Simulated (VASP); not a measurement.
# BeTe (P1) in VASP: single point with PBE

Aim: the single point of BeTe with PBE.

Everything below comes from runs of VASP 6.6.1. Logs are shortened: lines on timing, memory, paths and dates and some standing lists are left out, and cuts for length are marked.

## (1) The cell of the first run

The typed cell holds 16 atoms: a = 8.034 Å, b = 8.034 Å, c = 8.034 Å, α = 60.00°, β = 60.00°, γ = 60.00°.

## (2) Single point, PBE

INCAR

```
ALGO = Normal
EDIFF = 1E-7
ENCUT = 520
GGA = PE
ISIF = 2
ISMEAR = -1
LASPH = T
LCHARG = T
LELF = T
LREAL = Auto
LVHAR = T
LWAVE = F
NBANDS = 46
NELM = 60
PREC = Accurate
SIGMA = 0.02
```

KPOINTS

```
k-points
0
Gamma
  2 2 2
```

POSCAR

```
BeTe
1.0
    0.0000000000      5.6806950000      5.6806950000
    5.6806950000      0.0000000000      5.6806950000
    5.6806950000      5.6806950000      0.0000000000
Be Te
8 8
Direct
    0.0137533348     -0.0073361622     -0.0051332627
    0.0047166764      0.0075878040      0.4966996116
    0.0079945324      0.4870549290     -0.0069342748
   -0.0161089444      0.5104808479      0.4923024383
    0.5027084714     -0.0026608540      0.0005597026
    0.5106075929      0.0066134513      0.4887873755
    0.5027391895      0.4873734640     -0.0077029307
    0.4944842136      0.5041856674      0.4991033668
    0.1283226788      0.1137218245      0.1256664898
    0.1281430353      0.1217064989      0.6260572870
    0.1293488737      0.6068828726      0.1339333479
    0.1158653123      0.6277553187      0.6129576575
    0.6387522125      0.1135721069      0.1176508332
    0.6293821443      0.1284936086      0.6217485713
    0.6275645850      0.6230610867      0.1151313352
    0.6113415700      0.6331610833      0.6227972106
```

Potentials or basis: VASP PAW PBE potentials, release 64 (Be, Te).

The run is started by

```sh
> cat potpaw_PBE.64/Be/POTCAR potpaw_PBE.64/Te/POTCAR > POTCAR
> mpirun -np 1 vasp_std > vasp.out
```

OUTCAR:

```text
EDIFF = 1E-7
   ENCUT = 520
   GGA = PE
   ISIF = 2
   ISMEAR = -1
   LASPH = T
   LREAL = Auto
   NELM = 60
   PREC = Accurate

 ion  position               nearest neighbor table
   1  0.014  0.993  0.995-   9 2.40  10 2.42  13 2.46  11 2.53
   2  0.005  0.008  0.497-  10 2.41   9 2.44  14 2.46  12 2.50
   3  0.008  0.487  0.993-   9 2.45  15 2.50  12 2.50  11 2.51
   4  0.984  0.510  0.492-  11 2.36  12 2.43  16 2.44  10 2.55
   5  0.503  0.997  0.001-  13 2.42  15 2.46   9 2.46  14 2.49
   6  0.511  0.007  0.489-  13 2.44  14 2.45  16 2.46  10 2.51
[... 8 lines left out ...]
  15  0.628  0.623  0.115-   5 2.46   3 2.50   7 2.52   8 2.52
  16  0.611  0.633  0.623-   8 2.42   7 2.43   4 2.44   6 2.46

  LATTYP: Found a face centered cubic cell.
 ALAT       =    11.3613900000

  Lattice vectors:

 A1 = (   0.0000000000,   5.6806950000,   5.6806950000)
 A2 = (   5.6806950000,   0.0000000000,   5.6806950000)
 A3 = (   5.6806950000,   5.6806950000,   0.0000000000)

Analysis of symmetry for initial positions (statically):
=====================================================================
 Subroutine PRICEL returns:
 Original cell was already a primitive cell.

 Routine SETGRP: Setting up the symmetry group for a
 face centered cubic supercell.

 Subroutine GETGRP returns: Found  1 space group operations
 (whereof  1 operations were pure point group operations)
 out of a pool of 48 trial point group operations.

The static configuration has the point symmetry C_1 .

Analysis of symmetry for dynamics (positions and initial velocities):
=====================================================================
 Subroutine PRICEL returns:
 Original cell was already a primitive cell.

 Routine SETGRP: Setting up the symmetry group for a
 face centered cubic supercell.

 Subroutine GETGRP returns: Found  1 space group operations
 (whereof  1 operations were pure point group operations)
 out of a pool of 48 trial point group operations.

The dynamic configuration has the point symmetry C_1 .

 Subroutine INISYM returns: Found  1 space group operations
 (whereof  1 operations are pure point group operations),
 and found     1 'primitive' translations

----------------------------------------------------------------------------------------

                                     Primitive cell

  volume of cell :     366.6354

  direct lattice vectors                    reciprocal lattice vectors
     0.000000000  5.680695000  5.680695000    -0.088017399  0.088017399  0.088017399
     5.680695000  0.000000000  5.680695000     0.088017399 -0.088017399  0.088017399
     5.680695000  5.680695000  0.000000000     0.088017399  0.088017399 -0.088017399

  length of vectors
     8.033715913  8.033715913  8.033715913     0.152450608  0.152450608  0.152450608

  position of ions in fractional coordinates (direct lattice)
     0.013753335  0.992663838  0.994866737
     0.004716676  0.007587804  0.496699612
     0.007994532  0.487054929  0.993065725
     0.983891056  0.510480848  0.492302438
     0.502708471  0.997339146  0.000559703
     0.510607593  0.006613451  0.488787376
[... 8 lines left out ...]
     0.627564585  0.623061087  0.115131335
     0.611341570  0.633161083  0.622797211

  ion indices of the primitive-cell ions
   primitive index   ion index
                 1           1
                 2           2
                 3           3
                 4           4
                 5           5
                 6           6
[... 8 lines left out ...]
                15          15
                16          16

----------------------------------------------------------------------------------------

 KPOINTS: k-points

Automatic generation of k-mesh.
 Grid dimensions read from file:
 generate k-points for:    2    2    2

 Generating k-lattice:

  Cartesian coordinates                     Fractional coordinates (reciprocal lattice)
    -0.044008700  0.044008700  0.044008700     0.500000000  0.000000000  0.000000000
     0.044008700 -0.044008700  0.044008700     0.000000000  0.500000000  0.000000000
     0.044008700  0.044008700 -0.044008700     0.000000000  0.000000000  0.500000000

  Length of vectors
     0.076225304  0.076225304  0.076225304

  Shift w.r.t. Gamma in fractional coordinates (k-lattice)
     0.000000000  0.000000000  0.000000000

 Subroutine IBZKPT returns following result:
 ===========================================

 Found      8 irreducible k-points:

 Following reciprocal coordinates:
            Coordinates               Weight
  0.000000  0.000000  0.000000      1.000000
  0.500000  0.000000  0.000000      1.000000
  0.000000  0.500000  0.000000      1.000000
  0.000000  0.000000  0.500000      1.000000
  0.500000  0.500000  0.500000      1.000000
  0.500000  0.500000  0.000000      1.000000
  0.000000  0.500000  0.500000      1.000000
  0.500000  0.000000  0.500000      1.000000
   k-points           NKPTS =      8   k-points in BZ     NKDIM =      8   number of bands    NBANDS=     46
   number of dos      NEDOS =    301   number of ions     NIONS =     16
   total plane-waves  NPLWV = 216000
   dimension x,y,z NGX =    60 NGY =   60 NGZ =   60
   dimension x,y,z NGXF=   120 NGYF=  120 NGZF=  120
   ions per type =               8   8
   NGX,Y,Z   is equivalent  to a cutoff of  12.42, 12.42, 12.42 a.u.
   NGXF,Y,Z  is equivalent  to a cutoff of  24.83, 24.83, 24.83 a.u.
 SYSTEM =  unknown system
   PREC   = accura    normal or accurate (medium, high low for compatibility)
   ISTART =      0    job   : 0-new  1-cont  2-samecut
   ICHARG =      2    charge: 1-file 2-atom 10-const
   ISPIN  =      1    spin polarized calculation?
   LNONCOLLINEAR =      F non collinear calculations
   LSORBIT =      F    spin-orbit coupling
   LASPH  =      T    aspherical Exc in radial PAW
   ENCUT  =  520.0 eV  38.22 Ry    6.18 a.u.  14.94 14.94 14.94*2*pi/ulx,y,z
   NELM   =     60;   NELMIN=  2; NELMDL= -5     # of ELM steps
   EDIFF  = 0.1E-06   stopping-criterion for ELM
   LREAL  =      T    real-space projection
   EDIFFG = 0.1E-05   stopping-criterion for IOM
   NSW    =      0    number of steps for IOM
   IBRION =     -1    ionic relax: 0-MD 1-quasi-New 2-CG
   NFREE  =      0    steps in history (QN), initial steepest desc. (CG)
   ISIF   =      2    stress and relaxation
   ISYM   =      2    0-nonsym 1-usesym 2-fastsym
   POTIM  = 0.5000    time-step for ionic-motion
   TEBEG  =    0.0;   TEEND  =   0.0 temperature during run
   PSTRESS=    0.0 pullay stress
   NELECT =      64.0000    total number of electrons
   NUPDOWN=      -1.0000    fix difference up-down
   EMIN   =  10.00;   EMAX   =-10.00  energy-range for DOS
   EFERMI =   0.00;   METHOD = LEGACY
   ISMEAR =    -1;   SIGMA  =   0.02  broadening in eV -4-tet -1-fermi 0-gaus
   EFERMI_NEDOS =   21; number of points for ismear=-14 and -15
   IALGO  =     38    algorithm
   IMIX   =      4    mixing-type and parameters
     AMIX     =   0.40;   BMIX     =  1.00
     AMIX_MAG =   1.60;   BMIX_MAG =  1.00
  volume/ion in A,a.u.               =      22.91       154.64
  Fermi-wavevector in a.u.,A,eV,Ry     =   0.914935  1.728976 11.389508  0.837105
  Thomas-Fermi vector in A             =   2.039618
   LORBIT       =      0    0 simple, 1 ext, 2 COOP (PROOUT), +10 PAW based schemes
   GGA     = PE    functional components
   LHFCALC =     F    Hartree Fock is set to
   AEXX    =    0.0000 exact exchange contribution
   IVDW    =     0    specifies the selected vdW correction
   LEPSILON=     F    determine dielectric tensor
   LRPA    =     F    only Hartree local field effects (RPA)
 non-spin polarized calculation
  energy-cutoff  :      520.00
  volume of cell :      366.64
 maximum number of plane-waves:      9922
 NGX is ok and might be reduce to    60
   NGX = 29   NGY = 29   NGZ = 29

 number of electron      63.9999999 magnetization

 Free energy of the ion-electron system (eV)
  ---------------------------------------------------
  ext. energy  EPLUGINS =         0.00000000
  ---------------------------------------------------
  free energy    TOTEN  =       -60.17147117 eV

  energy without entropy =      -60.17147117  energy(sigma->0) =      -60.17147117

 E-fermi :   5.3924     XC(G=0):  -8.9420

 val. band max:        4.9147993294   @ k =   0.0000   0.0000   0.0000
 cond. band min:       6.7270132037   @ k =   0.0000   0.0000   0.0000
 fundamental gap:      1.8122138743
 Fermi energy:         5.3924440921

 k-point     1 :       0.0000    0.0000    0.0000
  band No.  band energies     occupation
      1      -7.3051      2.00000
      2      -6.1261      2.00000
      3      -6.0340      2.00000
      4      -6.0006      2.00000
      5      -5.9149      2.00000
      6      -5.6196      2.00000
[... 36 lines left out ...]
     43       8.3957      0.00000
     44       8.4417      0.00000

 k-point     2 :       0.5000    0.0000    0.0000
  band No.  band energies     occupation
      1      -6.7844      2.00000
      2      -6.7677      2.00000
      3      -5.9326      2.00000
      4      -5.8883      2.00000
      5      -5.8295      2.00000
      6      -5.7844      2.00000
[... 36 lines left out ...]
     43       9.3393      0.00000
     44       9.4557      0.00000

 k-point     3 :       0.0000    0.5000    0.0000
  band No.  band energies     occupation
      1      -6.8162      2.00000
      2      -6.7328      2.00000
      3      -5.9320      2.00000
      4      -5.8998      2.00000
      5      -5.8384      2.00000
      6      -5.7692      2.00000
[... 224 lines left out ...]
     43      10.1671      0.00000
     44      10.2420      0.00000

 k-point     8 :       0.5000    0.0000    0.5000
  band No.  band energies     occupation
      1      -6.6439      2.00000
      2      -6.5501      2.00000
      3      -6.1919      2.00000
      4      -6.1060      2.00000
      5      -6.0339      2.00000
      6      -5.9734      2.00000
[... 36 lines left out ...]
     43      10.1864      0.00000
     44      10.2078      0.00000
 [bands above 44 left out]

------------------------ aborting loop because EDIFF is reached ----------------------------------------

  FORCE on cell =-STRESS in cart. coord.  units (eV):
  Direction    XX          YY          ZZ          XY          YZ          ZX
  --------------------------------------------------------------------------------------
  -------------------------------------------------------------------------------------
  Total        0.4051366      0.2469784      0.3365557      0.9158855      0.1091246     -0.1298410
  in kB        1.7704256      1.0792827      1.4707306      4.0023710      0.4768688     -0.5673985
  external PRESSURE =       1.4401463 kB  Pullay stress =       0.0000000 kB

 VOLUME and BASIS-vectors are now :
 -----------------------------------------------------------------------------
  energy-cutoff  :      520.00
  volume of cell :      366.64
      direct lattice vectors                 reciprocal lattice vectors
     0.000000000  5.680695000  5.680695000    -0.088017399  0.088017399  0.088017399
     5.680695000  0.000000000  5.680695000     0.088017399 -0.088017399  0.088017399
     5.680695000  5.680695000  0.000000000     0.088017399  0.088017399 -0.088017399

 POSITION                                       TOTAL-FORCE (eV/Angst)
 -----------------------------------------------------------------------------------
     11.29056      5.72966      5.71715        -0.200678      0.043412     -0.430500
      2.86470      2.84839      0.06990        -0.183858     -0.001967     -0.419967
      8.40811      5.68672      2.81223         0.254284     -0.208856      0.073285
      5.69651      8.38580      8.48907        -0.037088      0.561561     -0.391117
      5.66876      2.85891      8.52131        -0.305705     -0.094739     -0.059229
      2.81422      5.67726      2.93817         0.198783     -0.079454     -0.276845
[... 8 lines left out ...]
      4.19345      4.21903      7.10442        -0.043558      0.231408     -0.191770
      7.13472      7.01077      7.06964        -0.170577      0.086899      0.095798
 -----------------------------------------------------------------------------------
    total drift:                                0.004549      0.000337     -0.006667

  FREE ENERGIE OF THE ION-ELECTRON SYSTEM (eV)
  ---------------------------------------------------
  free  energy   TOTEN  =       -60.1714711726 eV

  energy  without entropy=      -60.1714711726  energy(sigma->0) =      -60.17147117
```

Wall time 4.6 min (1 thread of Intel Xeon Platinum 8488C (Sapphire Rapids), shared host); peak memory 0.5 GiB.

What came out:

```yaml
Free_energy: -60.1715 eV
Pressure: 0.1 GPa
Largest_force: 0.950 eV/Å
Band_gap_on_the_k_mesh: 1.81 eV
```

Forces in eV/Å, atoms in the order of the input:
```
Be  -0.201  0.043 -0.430
Be  -0.184 -0.002 -0.420
Be   0.254 -0.209  0.073
Be  -0.037  0.562 -0.391
Be  -0.306 -0.095 -0.059
Be   0.199 -0.079 -0.277
Be   0.375  0.281  0.141
Be  -0.294 -0.347 -0.035
Te   0.141  0.034  0.403
Te   0.048 -0.127  0.464
Te  -0.377 -0.786  0.377
Te   0.298  0.517  0.185
Te   0.203 -0.046  0.094
Te   0.096 -0.065 -0.029
Te  -0.044  0.231 -0.192
Te  -0.171  0.087  0.096
```

Stress tensor (GPa, compression positive):
```
 0.18  0.40 -0.06
 0.40  0.11  0.05
-0.06  0.05  0.15
```

Caveat: the k points lie up to 0.48 Å⁻¹ apart; the atoms stand as in a frame of molecular dynamics; spin-orbit coupling is left out, which moves the levels of the heavy elements.
